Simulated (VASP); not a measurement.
# Si in VASP: further runs, part 2 of 2

VASP 6.6.1. Earlier steps stand in the parts before.

**4. Single point, PBE**

This run uses another cell than the first one.

Input file INCAR:

```
PREC = Accurate
ENCUT = 520
EDIFF = 1E-6
ISMEAR = 0
SIGMA = 0.1
LREAL = False
LASPH = True
NELM = 100
ALGO = Normal
ISIF = 2
LWAVE = False
LCHARG = False
LDIPOL = True
IDIPOL = 3
DIPOL = 0.5 0.5 0.500
GGA = PE
NBANDS = 11
```

Input file KPOINTS:

```
Automatic mesh
0
Gamma
  15 15 1
```

Input file POSCAR:

```
Si
1.0
    3.8750000000      0.0000000000      0.0000000000
   -1.9375000000      3.3558484397      0.0000000000
    0.0000000000      0.0000000000     28.0000000000
Si
2
Direct
    0.3333333333      0.6666666667      0.5051071429
    0.6666666667      0.3333333333      0.4948928571
```

Potentials or basis: VASP PAW PBE potentials, release 64 (Si).

Launch:

```bash
$ cat potpaw_PBE.64/Si/POTCAR > POTCAR
$ mpirun -np 1 vasp_std > vasp.out
```

OUTCAR:

```text
PREC = Accurate
   ENCUT = 520
   EDIFF = 1E-6
   ISMEAR = 0
   LREAL = False
   LASPH = True
   NELM = 100
   ISIF = 2
   GGA = PE

 ion  position               nearest neighbor table
   1  0.333  0.667  0.505-   2 2.26   2 2.26   2 2.26
   2  0.667  0.333  0.495-   1 2.26   1 2.26   1 2.26

  LATTYP: Found a hexagonal cell.
 ALAT       =     3.8750000000
 C/A-ratio  =     7.2258064516

  Lattice vectors:

 A1 = (   3.8750000000,   0.0000000000,   0.0000000000)
 A2 = (  -1.9375000000,   3.3558484397,   0.0000000000)
 A3 = (   0.0000000000,   0.0000000000,  28.0000000000)

Analysis of symmetry for initial positions (statically):
=====================================================================
 Subroutine PRICEL returns:
 Original cell was already a primitive cell.

 Routine SETGRP: Setting up the symmetry group for a
 hexagonal supercell.

 Subroutine GETGRP returns: Found 12 space group operations
 (whereof 12 operations were pure point group operations)
 out of a pool of 24 trial point group operations.

The static configuration has the point symmetry D_3d.

Analysis of symmetry for dynamics (positions and initial velocities):
=====================================================================
 Subroutine PRICEL returns:
 Original cell was already a primitive cell.

 Routine SETGRP: Setting up the symmetry group for a
 hexagonal supercell.

 Subroutine GETGRP returns: Found 12 space group operations
 (whereof 12 operations were pure point group operations)
 out of a pool of 24 trial point group operations.

The dynamic configuration has the point symmetry D_3d.

 Subroutine INISYM returns: Found 12 space group operations
 (whereof 12 operations are pure point group operations),
 and found     1 'primitive' translations

----------------------------------------------------------------------------------------

                                     Primitive cell

  volume of cell :     364.1096

[... 123 lines left out ...]
 maximum number of plane-waves:      9847
 NGX is ok and might be reduce to    30

 dipolmoment           0.000000      0.000000      0.000000 electrons x Angstroem

 number of electron       8.0000001 magnetization

 dipolmoment           0.000000      0.000000     -0.000000 electrons x Angstroem

 Free energy of the ion-electron system (eV)
  ---------------------------------------------------
  ext. energy  EPLUGINS =         0.00000000
  ---------------------------------------------------
  free energy    TOTEN  =        -9.55411025 eV

  energy without entropy =       -9.55310724  energy(sigma->0) =       -9.55360875

 E-fermi :  -3.4028     XC(G=0):  -1.5448

 val. band max:       -3.4027567184   @ k =   0.3333   0.3333   0.0000
 cond. band min:      -3.4027567155   @ k =   0.3333   0.3333   0.0000
 fundamental gap:      0.0000000029
 Fermi energy:        -3.4027567169

 k-point     1 :       0.0000    0.0000    0.0000
  band No.  band energies     occupation
      1     -14.6965      2.00000
      2      -6.5428      2.00000
      3      -4.9836      2.00000
      4      -4.9836      2.00000
      5      -1.7686      0.00000
      6      -0.6627      0.00000
      7      -0.6627      0.00000
      8      -0.5387      0.00000
      9       0.9280      0.00000
     10       1.1870      0.00000
     11       1.6179      0.00000
[... 309 lines left out ...]
 k-point    24 :       0.4000    0.2000    0.0000
  band No.  band energies     occupation
      1     -12.1151      2.00000
      2     -10.9238      2.00000
      3      -7.6368      2.00000
      4      -4.0300      2.00000
      5      -2.8708      0.00000
      6      -0.2623      0.00000
      7       1.1861      0.00000
      8       2.7465      0.00000
      9       3.0655      0.00000
     10       4.3411      0.00000
     11       4.3668      0.00000

 [... further k-points ...]

------------------------ aborting loop because EDIFF is reached ----------------------------------------

 vacuum level on the upper side and lower side of the slab       (xc-potential included)        -0.007        -0.007

  FORCE on cell =-STRESS in cart. coord.  units (eV):
  Direction    XX          YY          ZZ          XY          YZ          ZX
  --------------------------------------------------------------------------------------
  -------------------------------------------------------------------------------------
  Total        0.3134114      0.3134114      0.0388644      0.0000000      0.0000000     -0.0000000
  in kB        1.3790921      1.3790921      0.1710137      0.0000000      0.0000000     -0.0000000
  external PRESSURE =       0.9763993 kB  Pullay stress =       0.0000000 kB

 VOLUME and BASIS-vectors are now :
 -----------------------------------------------------------------------------
  energy-cutoff  :      520.00
  volume of cell :      364.11
      direct lattice vectors                 reciprocal lattice vectors
     3.875000000  0.000000000  0.000000000     0.258064516  0.148993618  0.000000000
    -1.937500000  3.355848440  0.000000000     0.000000000  0.297987236  0.000000000
     0.000000000  0.000000000 28.000000000     0.000000000  0.000000000  0.035714286

 POSITION                                       TOTAL-FORCE (eV/Angst)
 -----------------------------------------------------------------------------------
     -0.00000      2.23723     14.14300        -0.000000      0.000000      0.148682
      1.93750      1.11862     13.85700         0.000000      0.000000     -0.148682
 -----------------------------------------------------------------------------------
    total drift:                               -0.000000      0.000000      0.000000

  FREE ENERGIE OF THE ION-ELECTRON SYSTEM (eV)
  ---------------------------------------------------
  free  energy   TOTEN  =        -9.5541102470 eV

  energy  without entropy=       -9.5531072433  energy(sigma->0) =       -9.55360875

 vacuum level on the upper side and lower side of the slab         1.180         1.180
```

OSZICAR:

```text
N       E                     dE             d eps       ncg     rms          rms(c)
DAV:   1     0.393108905371E+02    0.39311E+02   -0.20934E+03   594   0.434E+02
DAV:   2    -0.657430748494E+01   -0.45885E+02   -0.41199E+02   863   0.744E+01
DAV:   3    -0.979708712003E+01   -0.32228E+01   -0.32145E+01   858   0.237E+01
[... 14 lines left out ...]
DAV:  18    -0.955407753882E+01   -0.77548E-05   -0.15921E-07   877   0.199E-03    0.305E-03
DAV:  19    -0.955410198526E+01   -0.24446E-04   -0.13349E-06   685   0.349E-03    0.433E-03
DAV:  20    -0.955410548507E+01   -0.34998E-05   -0.48594E-08   874   0.770E-04    0.212E-03
DAV:  21    -0.955410969001E+01   -0.42049E-05   -0.10117E-07   749   0.113E-03    0.606E-04
DAV:  22    -0.955411024701E+01   -0.55700E-06   -0.28251E-09   884   0.217E-04
   1 F= -.95541102E+01 E0= -.95536087E+01  d E =-.100300E-02
```

stdout:

```text
POSCAR found type information on POSCAR Si
 POSCAR found :  1 types and       2 ions
 scaLAPACK will be used
 LDA part: xc-table for (Slater+PW92), standard interpolation
 POSCAR, INCAR and KPOINTS ok, starting setup
 FFT: planning ... GRIDC
 FFT: planning ... GRID_SOFT
 FFT: planning ... GRID
 WAVECAR not read
 entering main loop
```

It took 80 s on 1 thread of AMD EPYC 9R45 (Zen 5), shared host; peak memory 0.44 GiB.

What came out:

| Quantity | Value |
| --- | --- |
| Free energy | -9.5541 eV |
| Largest force | 0.149 eV/Å |
| Band gap on the k mesh | zero (filled and empty bands touch) |

Forces in eV/Å, atoms in the order of the input:
```
Si   0.000  0.000  0.149
Si   0.000  0.000 -0.149
```

**5. Single point, PBE**

This run uses another cell than the first one.

Input file INCAR:

```
ALGO     = Normal         # electronic algorithm
DIPOL    = 0.5 0.5 0.500
EDIFF    = 1E-6           # SCF threshold, eV
ENCUT    = 520            # plane-wave cutoff, eV
GGA      = PE             # functional
IDIPOL   = 3            
ISIF     = 2              # what is computed and relaxed
ISMEAR   = 0              # smearing method
LASPH    = True           # aspherical terms in the spheres
LCHARG   = False          # write CHGCAR
LDIPOL   = True         
LREAL    = False          # projectors in reciprocal space
LWAVE    = False          # write WAVECAR
NBANDS   = 11             # bands
NELM     = 80             # most SCF steps
PREC     = Accurate       # precision mode
SIGMA    = 0.1            # smearing width, eV
```

Input file KPOINTS:

```
k-points
0
Gamma
  15 15 1
```

Input file POSCAR:

```
Si
1.0
    3.8750000000      0.0000000000      0.0000000000
   -1.9375000000      3.3558484397      0.0000000000
    0.0000000000      0.0000000000     28.0000000000
Si
2
Direct
    0.3333333333      0.6666666667      0.5101964286
    0.6666666667      0.3333333333      0.4898035714
```

Potentials or basis: VASP PAW PBE potentials, release 64 (Si).

Launch:

```bash
$ cat potpaw_PBE.64/Si/POTCAR > POTCAR
$ mpirun -np 1 vasp_std > vasp.out
```

OUTCAR:

```text
EDIFF = 1E-6
   ENCUT = 520
   GGA = PE
   ISIF = 2
   ISMEAR = 0
   LASPH = True
   LREAL = False
   NELM = 80
   PREC = Accurate

 ion  position               nearest neighbor table
   1  0.333  0.667  0.510-   2 2.31   2 2.31   2 2.31
   2  0.667  0.333  0.490-   1 2.31   1 2.31   1 2.31

  LATTYP: Found a hexagonal cell.
 ALAT       =     3.8750000000
 C/A-ratio  =     7.2258064516

  Lattice vectors:

 A1 = (   3.8750000000,   0.0000000000,   0.0000000000)
 A2 = (  -1.9375000000,   3.3558484397,   0.0000000000)
 A3 = (   0.0000000000,   0.0000000000,  28.0000000000)

Analysis of symmetry for initial positions (statically):
=====================================================================
 Subroutine PRICEL returns:
 Original cell was already a primitive cell.

 Routine SETGRP: Setting up the symmetry group for a
 hexagonal supercell.

 Subroutine GETGRP returns: Found 12 space group operations
 (whereof 12 operations were pure point group operations)
 out of a pool of 24 trial point group operations.

The static configuration has the point symmetry D_3d.

Analysis of symmetry for dynamics (positions and initial velocities):
=====================================================================
 Subroutine PRICEL returns:
 Original cell was already a primitive cell.

 Routine SETGRP: Setting up the symmetry group for a
 hexagonal supercell.

 Subroutine GETGRP returns: Found 12 space group operations
 (whereof 12 operations were pure point group operations)
 out of a pool of 24 trial point group operations.

The dynamic configuration has the point symmetry D_3d.

 Subroutine INISYM returns: Found 12 space group operations
 (whereof 12 operations are pure point group operations),
 and found     1 'primitive' translations

[... 123 lines left out ...]
   LEPSILON=     F    determine dielectric tensor
   LRPA    =     F    only Hartree local field effects (RPA)
 non-spin polarized calculation
 Gauss-broadening in eV      SIGMA  =   0.10
  energy-cutoff  :      520.00
  volume of cell :      364.11
 maximum number of plane-waves:      9847
 NGX is ok and might be reduce to    30

 dipolmoment           0.000000      0.000000      0.000000 electrons x Angstroem

 number of electron       8.0000001 magnetization

 dipolmoment           0.000000      0.000000     -0.000000 electrons x Angstroem

 Free energy of the ion-electron system (eV)
  ---------------------------------------------------
  ext. energy  EPLUGINS =         0.00000000
  ---------------------------------------------------
  free energy    TOTEN  =        -9.55089487 eV

  energy without entropy =       -9.54989187  energy(sigma->0) =       -9.55039337

 E-fermi :  -3.4457     XC(G=0):  -1.5670

 val. band max:       -3.8782617584   @ k =   0.3333   0.2667   0.0000
 cond. band min:      -3.4456961681   @ k =   0.3333   0.3333   0.0000
 fundamental gap:      0.4325655903
 Fermi energy:        -3.4456961683

 k-point     1 :       0.0000    0.0000    0.0000
  band No.  band energies     occupation
      1     -14.2703      2.00000
      2      -6.6137      2.00000
      3      -4.3976      2.00000
      4      -4.3976      2.00000
      5      -1.4155      0.00000
      6      -1.0944      0.00000
      7      -0.2545      0.00000
      8      -0.2545      0.00000
      9       0.8992      0.00000
     10       1.1434      0.00000
     11       1.6018      0.00000
[... 309 lines left out ...]
 k-point    24 :       0.4000    0.2000    0.0000
  band No.  band energies     occupation
      1     -11.6923      2.00000
      2     -10.5017      2.00000
      3      -7.1458      2.00000
      4      -4.0501      2.00000
      5      -2.9537      0.00000
      6       0.2228      0.00000
      7       0.9773      0.00000
      8       2.7425      0.00000
      9       3.1550      0.00000
     10       4.5147      0.00000
     11       4.5372      0.00000

 [... further k-points ...]

------------------------ aborting loop because EDIFF is reached ----------------------------------------

 vacuum level on the upper side and lower side of the slab       (xc-potential included)        -0.007        -0.007

  FORCE on cell =-STRESS in cart. coord.  units (eV):
  Direction    XX          YY          ZZ          XY          YZ          ZX
  --------------------------------------------------------------------------------------
  -------------------------------------------------------------------------------------
  Total       -0.5641422     -0.5641422     -0.1779959      0.0000000      0.0000000     -0.0000000
  in kB       -2.4823734     -2.4823734     -0.7832286      0.0000000      0.0000000     -0.0000000
  external PRESSURE =      -1.9159918 kB  Pullay stress =       0.0000000 kB

 VOLUME and BASIS-vectors are now :
 -----------------------------------------------------------------------------
  energy-cutoff  :      520.00
  volume of cell :      364.11
      direct lattice vectors                 reciprocal lattice vectors
     3.875000000  0.000000000  0.000000000     0.258064516  0.148993618  0.000000000
    -1.937500000  3.355848440  0.000000000     0.000000000  0.297987236  0.000000000
     0.000000000  0.000000000 28.000000000     0.000000000  0.000000000  0.035714286

 POSITION                                       TOTAL-FORCE (eV/Angst)
 -----------------------------------------------------------------------------------
     -0.00000      2.23723     14.28550         0.000000     -0.000000     -0.305685
      1.93750      1.11862     13.71450        -0.000000      0.000000      0.305685
 -----------------------------------------------------------------------------------
    total drift:                               -0.000000     -0.000000     -0.000000

  FREE ENERGIE OF THE ION-ELECTRON SYSTEM (eV)
  ---------------------------------------------------
  free  energy   TOTEN  =        -9.5508948721 eV

  energy  without entropy=       -9.5498918682  energy(sigma->0) =       -9.55039337

 vacuum level on the upper side and lower side of the slab         1.160         1.160
```

OSZICAR:

```text
N       E                     dE             d eps       ncg     rms          rms(c)
DAV:   1     0.381402729624E+02    0.38140E+02   -0.20843E+03   594   0.434E+02
DAV:   2    -0.668733994340E+01   -0.44828E+02   -0.40547E+02   888   0.733E+01
DAV:   3    -0.981022919381E+01   -0.31229E+01   -0.31139E+01   871   0.233E+01
[... 13 lines left out ...]
DAV:  17    -0.955086272277E+01   -0.23353E-04   -0.10244E-06   818   0.354E-03    0.228E-03
DAV:  18    -0.955088734687E+01   -0.24624E-04   -0.15260E-06   697   0.325E-03    0.169E-03
DAV:  19    -0.955088910285E+01   -0.17560E-05   -0.13983E-08   943   0.461E-04    0.105E-03
DAV:  20    -0.955089441147E+01   -0.53086E-05   -0.11289E-07   719   0.101E-03    0.389E-04
DAV:  21    -0.955089487209E+01   -0.46062E-06   -0.16821E-09   913   0.157E-04
   1 F= -.95508949E+01 E0= -.95503934E+01  d E =-.100300E-02
```

Wall time 77 s (1 thread of AMD EPYC 9R45 (Zen 5), shared host); peak memory 0.44 GiB.

What came out:

| Property | Result |
| --- | --- |
| Free energy | -9.5509 eV |
| Largest force | 0.306 eV/Å |
| Band gap on the k mesh | zero (filled and empty bands touch) |

Forces on the atoms (eV/Å):
```
Si   0.000  0.000 -0.306
Si   0.000  0.000  0.306
```

Levels at points of the mesh, in eV from the Fermi level:
```csv
k point,band 2,band 3,band 4,band 5,band 6,band 7
"(0.00, 0.00, 0.00)",-3.17,-0.95,-0.95,2.03,2.35,3.19
```

**6. Single point, PBE**

This run uses another cell than the first one.

Input file INCAR:

```
PREC     = Accurate       # precision mode
ENCUT    = 520            # plane-wave cutoff, eV
EDIFF    = 1E-7           # SCF threshold, eV
ISMEAR   = 0              # smearing method
SIGMA    = 0.1            # smearing width, eV
LREAL    = F              # projectors in reciprocal space
LASPH    = T              # aspherical terms in the spheres
NELM     = 100            # most SCF steps
ALGO     = Normal         # electronic algorithm
ISIF     = 2              # what is computed and relaxed
LWAVE    = F              # write WAVECAR
LCHARG   = F              # write CHGCAR
LDIPOL   = T            
IDIPOL   = 3            
DIPOL    = 0.5 0.5 0.500
GGA      = PE             # functional
NBANDS   = 11             # bands
```

Input file KPOINTS:

```
Automatic mesh
0
Gamma
  15 15 1
```

Input file POSCAR:

```
Si
1.0
    3.8750000000      0.0000000000      0.0000000000
   -1.9375000000      3.3558484397      0.0000000000
    0.0000000000      0.0000000000     28.0000000000
Si
2
Direct
    0.3333333333      0.6666666667      0.5153035714
    0.6666666667      0.3333333333      0.4846964286
```

Potentials or basis: VASP PAW PBE potentials, release 64 (Si).

Launch:

```bash
$ cat potpaw_PBE.64/Si/POTCAR > POTCAR
$ mpirun -np 1 vasp_std > vasp.out
```

It took 86 s on 1 thread of AMD EPYC 9R45 (Zen 5), shared host; peak memory 0.44 GiB.

Results (log left out):

```yaml
Free_energy: -9.3008 eV
Largest_force: 1.538 eV/Å
Band_gap_on_the_k_mesh: zero (filled and empty bands touch)
```

Forces in eV/Å, atoms in the order of the input:
```
Si   0.000  0.000 -1.538
Si   0.000  0.000  1.538
```

Levels at points of the mesh, in eV from the Fermi level:
| k point | band 2 | band 3 | band 4 | band 5 | band 6 | band 7 |
| --- | --- | --- | --- | --- | --- | --- |
| (0.00, 0.00, 0.00) | -3.30 | -0.04 | -0.04 | 1.75 | 2.69 | 3.78 |

**7. The runs side by side**

```csv
cell,gap on the mesh (eV),largest force (eV/Å)
"a = 3.813, b = 3.813, c = 28.000 Å, angles 90.0, 90.0, 120.0°, 2 atoms, atomic positions A",none,0.73
"a = 3.813, b = 3.813, c = 28.000 Å, angles 90.0, 90.0, 120.0°, 2 atoms, atomic positions B",none,2.03
"a = 3.875, b = 3.875, c = 28.000 Å, angles 90.0, 90.0, 120.0°, 2 atoms, atomic positions C",none,0.15
"a = 3.875, b = 3.875, c = 28.000 Å, angles 90.0, 90.0, 120.0°, 2 atoms, atomic positions D",none,0.31
"a = 3.875, b = 3.875, c = 28.000 Å, angles 90.0, 90.0, 120.0°, 2 atoms, atomic positions E",none,1.54
```

Alike in all rows: task single point; level PBE; potentials or basis VASP PAW PBE potentials, release 64 (Si); no spin polarisation; k mesh 15 × 15 × 1; cutoff (eV) 520; smearing gaussian 0.1 eV.

Absolute energies hang on the potentials; compare differences alone.

The gap in the log of VASP goes by the Fermi energy; the results here count the filled bands.